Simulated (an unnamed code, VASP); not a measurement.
Ta4O in VASP and in the unnamed code

```xyz
5
Lattice="3.2575 0.0000 0.0000 0.0000 3.2575 0.0000 0.0000 0.0000 7.4093" Properties=species:S:1:pos:R:3 pbc="T T T"
Ta    0.0000    0.0000    3.7047
Ta    1.6287    1.6287    5.8027
Ta    1.6287    1.6287    1.6067
Ta    0.0000    0.0000    0.0000
O     1.6287    1.6287    3.7047
```

Alike in both runs: task single point; functional PBEsol; k mesh 12 × 12 × 6; occupations gaussian, width 0.1 eV; no spin polarisation.

```csv
,VASP,unnamed code
version,VASP 6.6.1,unnamed code
potentials or method,"VASP PAW PBE potentials, release 64 (Ta_pv, O)","scalar-relativistic, plane waves, PAW"
plane-wave cutoff (eV),520,460
valence electrons in the cell,50,58
```

The unnamed code gave:

| Property | Result |
| --- | --- |
| gap on the k mesh at the Fermi level (eV) | none |
| pressure (GPa) | -8.2 |
| traceless stress, the component that is largest in VASP (GPa) | -0.43 |
| rms of the force components (eV/Å) | 0.034 |

Q: Estimate VASP's values.

A: gap on the k mesh at the Fermi level (eV): none; pressure (GPa): -7.9; traceless stress, the component that is largest in VASP (GPa): -0.31; rms of the force components (eV/Å): 0.022.

VASP's potentials were made for PBE, not for PBEsol. Atom by atom the forces differ by 0.013 eV/Å (rms over components). A gap of «none» marks a metal or a gap that the smearing closes. VASP's potentials hold 50 valence electrons a cell and the unnamed code's 58, so a difference there can come from the potentials and not from the codes.

Spin-orbit coupling is off throughout.

Run times:

- unnamed code: 18 s of wall time on 1 thread of an Arm Neoverse V1, started by `dft run input.yaml --threads 1 --pin off --max-ram 2560MiB --backend cpu --events-out ev --progress --plain --runs-dir out`.

Each time is that of a single run on a host shared with other jobs, which can slow it. A run may also have computed things that aren't shown. The unnamed code was a development build.
